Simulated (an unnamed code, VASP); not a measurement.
# TiSi2: VASP beside the unnamed code

File INCAR:

```
  ALGO = Fast
  EDIFF = 1E-6
  ENCUT = 520
  GGA = PS
  ISIF = 2
  ISMEAR = 0
  LASPH = True
  LCHARG = False
  LREAL = False
  LWAVE = False
  NBANDS = 29
  NELM = 100
  PREC = Accurate
  SIGMA = 0.15
```

KPOINTS

```
k-points
0
Gamma
  16 16 16
```

File POSCAR:

```
TiSi2
1.0
    1.7035345094     -6.4654194570      0.0000000000
    1.7035345094      6.4654194570      0.0000000000
    0.0000000000      0.0000000000      3.7888714903
Ti Si
2 4
Direct
    0.8975172580      0.1024827420      0.7500000000
    0.1024827420      0.8975172580      0.2500000000
    0.5599863193      0.4400136807      0.7500000000
    0.4400136807      0.5599863193      0.2500000000
    0.2497198030      0.7502801970      0.7500000000
    0.7502801970      0.2497198030      0.2500000000
```

Input for the unnamed code:

```yaml
crystal:
  lattice:
    - [1.7035345094, -6.465419457, 0.0]
    - [1.7035345094, 6.465419457, 0.0]
    - [0.0, 0.0, 3.7888714903]
  atoms:
    - { symbol: Ti, position: [0.897517258, 0.102482742, 0.75] }
    - { symbol: Ti, position: [0.102482742, 0.897517258, 0.25] }
    - { symbol: Si, position: [0.5599863193, 0.4400136807, 0.75] }
    - { symbol: Si, position: [0.4400136807, 0.5599863193, 0.25] }
    - { symbol: Si, position: [0.249719803, 0.750280197, 0.75] }
    - { symbol: Si, position: [0.750280197, 0.249719803, 0.25] }
basis:
  ecutwfc: 420
kpoints:
  mp_grid: { grid: [16, 16, 16] }
hamiltonian:
  xc: pbesol
scf:
  occupations: { method: gaussian, width: 0.15 }
output:
  forces: true
  stress: true
  eigenvalues: true
```

Alike in both runs: task single point; functional PBEsol; k mesh 16 × 16 × 16; occupations gaussian, width 0.15 eV; no spin polarisation.

|  | VASP | unnamed code |
| --- | --- | --- |
| version | VASP 6.6.1 | unnamed code |
| potentials or method | VASP PAW PBE potentials, release 64 (Ti_sv, Si) | scalar-relativistic, plane waves, PAW |
| plane-wave cutoff (eV) | 520 | 420 |
| valence electrons in the cell | 40 | 40 |

The unnamed code gave:

```
gap on the k mesh at the Fermi level (eV)                     : none
pressure (GPa)                                                : -0.8
traceless stress, the component that is largest in VASP (GPa) : -13.36
rms of the force components (eV/Å)                            : 0.159
```

Which values does VASP return?

gap on the k mesh at the Fermi level (eV): none; pressure (GPa): -0.7; traceless stress, the component that is largest in VASP (GPa): -13.35; rms of the force components (eV/Å): 0.159.

VASP's potentials were made for PBE, not for PBEsol. Atom by atom the forces differ by 0.001 eV/Å (rms over components). A gap of «none» marks a metal or a gap that the smearing closes.

Cost of the runs:

|  | VASP | unnamed code |
| --- | --- | --- |
| wall time | not given | 48 s |
| run on | 1 core | 1 thread |
| processor | virtual AMD Turin | Intel Xeon Platinum 8488C (Sapphire Rapids) |
| launch command | `mpirun -np 1 vasp_std > vasp.out` | `dft run input.yaml --threads 1 --pin off --max-ram 2560MiB --backend cpu --events-out ev --progress --plain --runs-dir out` |

Each time is that of a single run on a host shared with other jobs, which can slow it. A time includes anything else that the run computed. The unnamed code was a development build. These times show the scale of the cost.
